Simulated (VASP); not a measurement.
# Si3IrRu (P6mm) in VASP: single point with PBE

Aim: the single point of Si3IrRu with PBE.

Program: VASP 6.6.1. These are calculated values, not measurements. Logs are shortened: lines on timing, memory, paths and dates and some standing lists are left out, and cuts for length are marked.

**1. The cell of the first run**

Symmetry: P6mm, No. 183, hexagonal system. The conventional cell has a = 4.595 Å, b = 4.595 Å, c = 5.015 Å, α = 90.00°, β = 90.00°, γ = 120.00°. Si (site symmetry 2mm) has 4 Si at 2.30 Å and 2 Ru at 2.63 Å and 2 Ir at 2.66 Å within 3.0 Å. Within 3.2 Å of Ru (site symmetry 6mm) lie 2 Ir at 2.39 to 2.63 Å and 6 Si at 2.63 Å. Ir (site symmetry 6mm) has 2 Ru at 2.39 to 2.63 Å and 6 Si at 2.66 Å within 3.2 Å.

The cell was generated, and may not be a known phase.

**2. Single point, PBE**

The input, INCAR:

```
  ALGO = Normal
  EDIFF = 1E-6
  ENCUT = 500
  GGA = PE
  GGA_COMPAT = False
  ISIF = 2
  ISMEAR = 0
  LASPH = True
  LCHARG = False
  LREAL = False
  LWAVE = False
  NBANDS = 26
  NELM = 120
  PREC = Accurate
  SIGMA = 0.2
```

The input, KPOINTS:

```
k-points
0
Gamma
  5 5 4
```

The input, POSCAR:

```
Si3IrRu
1.0
    4.5945665150      0.0000000000      0.0000000000
   -2.2972832575      3.9790113214      0.0000000000
    0.0000000000      0.0000000000      5.0154186405
Si Ru Ir
3 1 1
Direct
    0.5000000000      0.0000000000      0.1451852055
    0.0000000000      0.5000000000      0.1451852055
    0.5000000000      0.5000000000      0.1451852055
    0.0000000000      0.0000000000      0.4009631167
    0.0000000000      0.0000000000      0.8770863969
```

Potentials or basis: VASP PAW PBE potentials, release 64 (Si, Ru_pv, Ir).

On the command line:

```console
$ cat potpaw_PBE.64/Si/POTCAR potpaw_PBE.64/Ru_pv/POTCAR potpaw_PBE.64/Ir/POTCAR > POTCAR
$ mpirun -np 1 vasp_std > vasp.out
```

OUTCAR:

```text
EDIFF = 1E-6
   ENCUT = 500
   GGA = PE
   ISIF = 2
   ISMEAR = 0
   LASPH = True
   LREAL = False
   NELM = 120
   PREC = Accurate

 ion  position               nearest neighbor table
   1  0.500  0.000  0.145-   2 2.30   3 2.30   3 2.30   2 2.30   4 2.63   4 2.63   5 2.66   5 2.66

   2  0.000  0.500  0.145-   3 2.30   3 2.30   1 2.30   1 2.30   4 2.63   4 2.63   5 2.66   5 2.66

   3  0.500  0.500  0.145-   2 2.30   2 2.30   1 2.30   1 2.30   4 2.63   4 2.63   5 2.66   5 2.66

   4  0.000  0.000  0.401-   5 2.39   5 2.63   1 2.63   1 2.63   3 2.63   2 2.63   2 2.63   3 2.63

   5  0.000  0.000  0.877-   4 2.39   4 2.63   1 2.66   1 2.66   2 2.66   2 2.66   3 2.66   3 2.66

  LATTYP: Found a hexagonal cell.
 ALAT       =     4.5945665150
 C/A-ratio  =     1.0915977871

  Lattice vectors:

 A1 = (   4.5945665150,   0.0000000000,   0.0000000000)
 A2 = (  -2.2972832575,   3.9790113214,   0.0000000000)
 A3 = (   0.0000000000,   0.0000000000,   5.0154186405)

Analysis of symmetry for initial positions (statically):
=====================================================================
 Subroutine PRICEL returns:
 Original cell was already a primitive cell.

 Routine SETGRP: Setting up the symmetry group for a
 hexagonal supercell.

 Subroutine GETGRP returns: Found 12 space group operations
 (whereof 12 operations were pure point group operations)
 out of a pool of 24 trial point group operations.

The static configuration has the point symmetry C_6v.

Analysis of symmetry for dynamics (positions and initial velocities):
=====================================================================
 Subroutine PRICEL returns:
 Original cell was already a primitive cell.

 Routine SETGRP: Setting up the symmetry group for a
 hexagonal supercell.

 Subroutine GETGRP returns: Found 12 space group operations
 (whereof 12 operations were pure point group operations)
 out of a pool of 24 trial point group operations.

The dynamic configuration has the point symmetry C_6v.

 Subroutine INISYM returns: Found 12 space group operations
 (whereof 12 operations are pure point group operations),
 and found     1 'primitive' translations

----------------------------------------------------------------------------------------

                                     Primitive cell

  volume of cell :      91.6910

  direct lattice vectors                    reciprocal lattice vectors
     4.594566515  0.000000000  0.000000000     0.217648389  0.125659356  0.000000000
    -2.297283258  3.979011321  0.000000000     0.000000000  0.251318712  0.000000000
     0.000000000  0.000000000  5.015418641     0.000000000  0.000000000  0.199385150

  length of vectors
     4.594566515  4.594566515  5.015418641     0.251318712  0.251318712  0.199385150

  position of ions in fractional coordinates (direct lattice)
     0.500000000  0.000000000  0.145185205
     0.000000000  0.500000000  0.145185205
     0.500000000  0.500000000  0.145185205
     0.000000000  0.000000000  0.400963117
     0.000000000  0.000000000  0.877086397

  ion indices of the primitive-cell ions
   primitive index   ion index
                 1           1
                 2           2
                 3           3
                 4           4
                 5           5

----------------------------------------------------------------------------------------

 KPOINTS: k-points

Automatic generation of k-mesh.
 Grid dimensions read from file:
 generate k-points for:    5    5    4

 Generating k-lattice:

  Cartesian coordinates                     Fractional coordinates (reciprocal lattice)
     0.043529678  0.025131871  0.000000000     0.200000000 -0.000000000  0.000000000
     0.000000000  0.050263742  0.000000000     0.000000000  0.200000000  0.000000000
     0.000000000  0.000000000  0.049846288     0.000000000  0.000000000  0.250000000

  Length of vectors
     0.050263742  0.050263742  0.049846288

  Shift w.r.t. Gamma in fractional coordinates (k-lattice)
     0.000000000  0.000000000  0.000000000

 Subroutine IBZKPT returns following result:
 ===========================================

 Found     15 irreducible k-points:

 Following reciprocal coordinates:
            Coordinates               Weight
  0.000000  0.000000  0.000000      1.000000
  0.200000  0.000000  0.000000      6.000000
  0.400000  0.000000  0.000000      6.000000
  0.200000  0.200000  0.000000      6.000000
  0.400000  0.200000  0.000000      6.000000
  0.000000  0.000000  0.250000      2.000000
  0.200000  0.000000  0.250000     12.000000
  0.400000  0.000000  0.250000     12.000000
  0.200000  0.200000  0.250000     12.000000
  0.400000  0.200000  0.250000     12.000000
  0.000000  0.000000  0.500000      1.000000
  0.200000  0.000000  0.500000      6.000000
  0.400000  0.000000  0.500000      6.000000
  0.200000  0.200000  0.500000      6.000000
  0.400000  0.200000  0.500000      6.000000
   k-points           NKPTS =     15   k-points in BZ     NKDIM =     15   number of bands    NBANDS=     26
   number of dos      NEDOS =    301   number of ions     NIONS =      5
   total plane-waves  NPLWV =  51840
   dimension x,y,z NGX =    36 NGY =   36 NGZ =   40
   dimension x,y,z NGXF=    72 NGYF=   72 NGZF=   80
   ions per type =               3   1   1
   NGX,Y,Z   is equivalent  to a cutoff of  13.03, 13.03, 13.26 a.u.
   NGXF,Y,Z  is equivalent  to a cutoff of  26.05, 26.05, 26.52 a.u.
 SYSTEM =  unknown system
   PREC   = accura    normal or accurate (medium, high low for compatibility)
   ISTART =      0    job   : 0-new  1-cont  2-samecut
   ICHARG =      2    charge: 1-file 2-atom 10-const
   ISPIN  =      1    spin polarized calculation?
   LNONCOLLINEAR =      F non collinear calculations
   LSORBIT =      F    spin-orbit coupling
   LASPH  =      T    aspherical Exc in radial PAW
   ENCUT  =  500.0 eV  36.75 Ry    6.06 a.u.   8.38  8.38  9.14*2*pi/ulx,y,z
   NELM   =    120;   NELMIN=  2; NELMDL= -5     # of ELM steps
   EDIFF  = 0.1E-05   stopping-criterion for ELM
   LREAL  =      F    real-space projection
   EDIFFG = 0.1E-04   stopping-criterion for IOM
   NSW    =      0    number of steps for IOM
   IBRION =     -1    ionic relax: 0-MD 1-quasi-New 2-CG
   NFREE  =      0    steps in history (QN), initial steepest desc. (CG)
   ISIF   =      2    stress and relaxation
   ISYM   =      2    0-nonsym 1-usesym 2-fastsym
   POTIM  = 0.5000    time-step for ionic-motion
   TEBEG  =    0.0;   TEEND  =   0.0 temperature during run
   PSTRESS=    0.0 pullay stress
   NELECT =      35.0000    total number of electrons
   NUPDOWN=      -1.0000    fix difference up-down
   EMIN   =  10.00;   EMAX   =-10.00  energy-range for DOS
   EFERMI =   0.00;   METHOD = LEGACY
   ISMEAR =     0;   SIGMA  =   0.20  broadening in eV -4-tet -1-fermi 0-gaus
   EFERMI_NEDOS =   21; number of points for ismear=-14 and -15
   IALGO  =     38    algorithm
   IMIX   =      4    mixing-type and parameters
     AMIX     =   0.40;   BMIX     =  1.00
     AMIX_MAG =   1.60;   BMIX_MAG =  1.00
  volume/ion in A,a.u.               =      18.34       123.75
  Fermi-wavevector in a.u.,A,eV,Ry     =   1.187559  2.244161 19.188248  1.410296
  Thomas-Fermi vector in A             =   2.323708
   LORBIT       =      0    0 simple, 1 ext, 2 COOP (PROOUT), +10 PAW based schemes
   GGA     = PE    functional components
   LHFCALC =     F    Hartree Fock is set to
   AEXX    =    0.0000 exact exchange contribution
   IVDW    =     0    specifies the selected vdW correction
   LEPSILON=     F    determine dielectric tensor
   LRPA    =     F    only Hartree local field effects (RPA)
 non-spin polarized calculation
 Gauss-broadening in eV      SIGMA  =   0.20
  energy-cutoff  :      500.00
  volume of cell :       91.69
 maximum number of plane-waves:      2358
 NGX is ok and might be reduce to    36

 number of electron      34.9999998 magnetization

 Free energy of the ion-electron system (eV)
  ---------------------------------------------------
  ext. energy  EPLUGINS =         0.00000000
  ---------------------------------------------------
  free energy    TOTEN  =       -31.40236029 eV

  energy without entropy =      -31.34073147  energy(sigma->0) =      -31.37154588

 E-fermi :   6.9126     XC(G=0): -10.5238

 val. band max:        6.8176243612   @ k =   0.2000   0.0000   0.0000
 cond. band min:       6.9275093075   @ k =   0.2000   0.0000   0.0000
 fundamental gap:      0.1098849463
 Fermi energy:         6.9126408575

 k-point     1 :       0.0000    0.0000    0.0000
  band No.  band energies     occupation
      1     -35.7297      2.00000
      2     -35.5592      2.00000
      3     -35.5592      2.00000
      4      -6.3929      2.00000
      5       0.4116      2.00000
      6       0.7090      2.00000
[... 18 lines left out ...]
     25      12.5001      0.00000
     26      13.2423      0.00000

 k-point     2 :       0.2000    0.0000    0.0000
  band No.  band energies     occupation
      1     -35.7296      2.00000
      2     -35.5598      2.00000
      3     -35.5594      2.00000
      4      -6.0605      2.00000
      5      -1.4330      2.00000
      6       0.1242      2.00000
[... 18 lines left out ...]
     25      12.7019      0.00000
     26      13.9584      0.00000

 k-point     3 :       0.4000    0.0000    0.0000
  band No.  band energies     occupation
      1     -35.7294      2.00000
      2     -35.5607      2.00000
      3     -35.5596      2.00000
      4      -5.1501      2.00000
      5      -3.3071      2.00000
      6      -0.2925      2.00000
[... 311 lines left out ...]
 k-point    14 :       0.2000    0.2000    0.5000
  band No.  band energies     occupation
      1     -35.7507      2.00000
      2     -35.5608      2.00000
      3     -35.5601      2.00000
      4      -5.3350      2.00000
      5      -2.6055      2.00000
      6      -0.7788      2.00000
[... 18 lines left out ...]
     25      12.7410      0.00000
     26      12.8874      0.00000

 k-point    15 :       0.4000    0.2000    0.5000
  band No.  band energies     occupation
      1     -35.7506      2.00000
      2     -35.5611      2.00000
      3     -35.5604      2.00000
      4      -4.4994      2.00000
      5      -3.7161      2.00000
      6      -1.2481      2.00000
[... 18 lines left out ...]
     25      14.1050      0.00000
     26      14.2923      0.00000

------------------------ aborting loop because EDIFF is reached ----------------------------------------

  FORCE on cell =-STRESS in cart. coord.  units (eV):
  Direction    XX          YY          ZZ          XY          YZ          ZX
  --------------------------------------------------------------------------------------
  -------------------------------------------------------------------------------------
  Total       -0.0045080     -0.0045080      0.0984256      0.0000000     -0.0000000      0.0000000
  in kB       -0.0787710     -0.0787710      1.7198542      0.0000000     -0.0000000      0.0000000
  external PRESSURE =       0.5207707 kB  Pullay stress =       0.0000000 kB

 VOLUME and BASIS-vectors are now :
 -----------------------------------------------------------------------------
  energy-cutoff  :      500.00
  volume of cell :       91.69
      direct lattice vectors                 reciprocal lattice vectors
     4.594566515  0.000000000  0.000000000     0.217648389  0.125659356  0.000000000
    -2.297283258  3.979011321  0.000000000     0.000000000  0.251318712  0.000000000
     0.000000000  0.000000000  5.015418641     0.000000000  0.000000000  0.199385150

 POSITION                                       TOTAL-FORCE (eV/Angst)
 -----------------------------------------------------------------------------------
      2.29728      0.00000      0.72816         0.000000     -0.000000      0.004442
     -1.14864      1.98951      0.72816        -0.000000      0.000000      0.004442
      1.14864      1.98951      0.72816         0.000000      0.000000      0.004442
      0.00000      0.00000      2.01100        -0.000000     -0.000000      0.008654
      0.00000      0.00000      4.39896         0.000000      0.000000     -0.021980
 -----------------------------------------------------------------------------------
    total drift:                                0.000000      0.000000      0.000179

  FREE ENERGIE OF THE ION-ELECTRON SYSTEM (eV)
  ---------------------------------------------------
  free  energy   TOTEN  =       -31.4023602869 eV

  energy  without entropy=      -31.3407314738  energy(sigma->0) =      -31.37154588
```

It took 36 s on 1 thread of Intel Xeon (Emerald Rapids), shared host; peak memory 0.23 GiB.

Results:

- Free energy: -31.4024 eV
- Pressure: 0.1 GPa
- Largest force: 0.022 eV/Å
- Band gap on the k mesh: zero (an odd number of electrons rules out a gap without spin polarisation)

Forces on the atoms (eV/Å):
```
Si   0.000  0.000  0.004
Si   0.000  0.000  0.004
Si   0.000  0.000  0.004
Ru   0.000  0.000  0.009
Ir   0.000  0.000 -0.022
```

Levels at points of the mesh, in eV from the Fermi level:
```
           k point  band 14  band 15  band 16  band 17  band 18  band 19  band 20  band 21
(0.00, 0.00, 0.00)    -1.36    -0.82    -0.82     0.08     0.08     0.89     0.89     1.85
(0.00, 0.00, 0.50)    -2.41    -2.41    -2.30     0.75     1.26     1.26     1.94     1.94
```

Caveat: spin-orbit coupling is left out, which moves the levels of the heavy elements; an odd number of electrons without spin polarisation forces a metal; a magnetic or distorted state may lie lower.

The gap in the log of VASP goes by the Fermi energy; the results here count the filled bands.